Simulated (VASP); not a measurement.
Write the native input for VASP 6.6.1 that does the following.

- Task: single point
- Functional: PBE
- Potentials or basis: VASP PAW PBE potentials, release 64 (Cu, Cl)
- Cutoff: 600 eV
- k mesh: 12 × 12 × 12
- Occupations: gaussian, width 0.01 eV
- Spin: no spin polarisation
- Dipole correction: no
- Further INCAR settings: ALGO = Normal; EDIFF = 1e-06; NBANDS = 16

The structure of CuCl lies in POSCAR:

```
CuCl
1.0
    0.0000000000      2.7119517951      2.7119517951
    2.7119517951      0.0000000000      2.7119517951
    2.7119517951      2.7119517951      0.0000000000
Cu Cl
1 1
Direct
    0.0000000000      0.0000000000      0.0000000000
    0.2500000000      0.2500000000      0.2500000000
```

These files were run (other wordings do the same):

INCAR

```
  PREC = Accurate
  ENCUT = 600
  EDIFF = 1E-6
  ISMEAR = 0
  SIGMA = 0.01
  LREAL = F
  LASPH = T
  NELM = 120
  ALGO = Normal
  ISIF = 2
  LWAVE = F
  LCHARG = F
  GGA = PE
  NBANDS = 16
  GGA_COMPAT = F
```

KPOINTS

```
Automatic mesh
0
Gamma
  12 12 12
```

Potentials or basis: VASP PAW PBE potentials, release 64 (Cu, Cl).

The run is started by

```console
$ cat potpaw_PBE.64/Cu/POTCAR potpaw_PBE.64/Cl/POTCAR > POTCAR
$ mpirun -np 1 vasp_std > vasp.out
```

Results of the run:

```json
{"Pressure": "0.1 GPa", "Band gap on the k mesh": "0.53 eV"}
```

Caveat: semilocal functionals underestimate gaps, and a narrow one can read as zero.

Wall time 41 s on 1 thread of Intel(R) Xeon(R) Platinum 8259CL CPU @ 2.50GHz (Skylake/Cascade Lake), on a shared host, peak memory 0.2 GiB.
